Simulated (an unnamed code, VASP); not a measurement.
In2O: VASP beside the unnamed code

```xyz
6
Lattice="3.1920 0.0000 0.0000 -1.5960 2.7643 0.0000 0.0000 0.0000 11.0240" Properties=species:S:1:pos:R:3 pbc="T T T"
In    0.0000    1.8429    6.7064
In    1.5960    0.9214    1.1944
In    1.5960    0.9214    4.3175
In    0.0000    1.8429    9.8295
O     0.0000    1.8429    2.7560
O     1.5960    0.9214    8.2680
```

Change from the starting cell: species swapped into the Re2C type (P6_3/mmc, No. 194).

Alike in both runs: task relaxation of cell and atoms; functional PBE; k mesh 6 × 6 × 2; occupations gaussian, width 0.1 eV; no spin polarisation.

```csv
,VASP,unnamed code
version,VASP 6.6.1,unnamed code
potentials or method,"VASP PAW PBE potentials, release 64 (In_d, O_h), cutoff 910 eV","scalar-relativistic, plane waves, PAW"
valence electrons in the cell,64,64
```

VASP gave:

```
gap on the k mesh at the Fermi level, each at its own relaxed structure (eV) : none
relaxed volume (Å³/atom)                                                     : 20.14
relaxed cell length with the largest relative difference (Å)                 : 13.099
```

Task: Estimate the unnamed code's values.

Result: gap on the k mesh at the Fermi level, each at its own relaxed structure (eV): none; relaxed volume (Å³/atom): 21.75; relaxed cell length with the largest relative difference (Å): 14.223.

A gap of «none» marks a metal or a gap that the smearing closes. One of these differences is far larger than is usual between the two programs; its cause wasn't traced.

The k mesh is coarse, so the values compare programs but aren't converged. Noted on VASP's run: the cutoff is short for stress, so the pressure is rough; the volume moved by over 15 %.

Time and hardware:

- unnamed code: 103 s of wall time on 1 thread of an Arm Neoverse N1, started by `dft run input.yaml --threads 1 --pin off --max-ram 2048MiB --backend cpu --events-out ev --progress --plain --runs-dir out`.

Each run was timed once on a host shared with other jobs, which can slow it. The unnamed code's time covers its whole relaxation, of 15 steps. The unnamed code was a development build. These times show the scale of the cost.
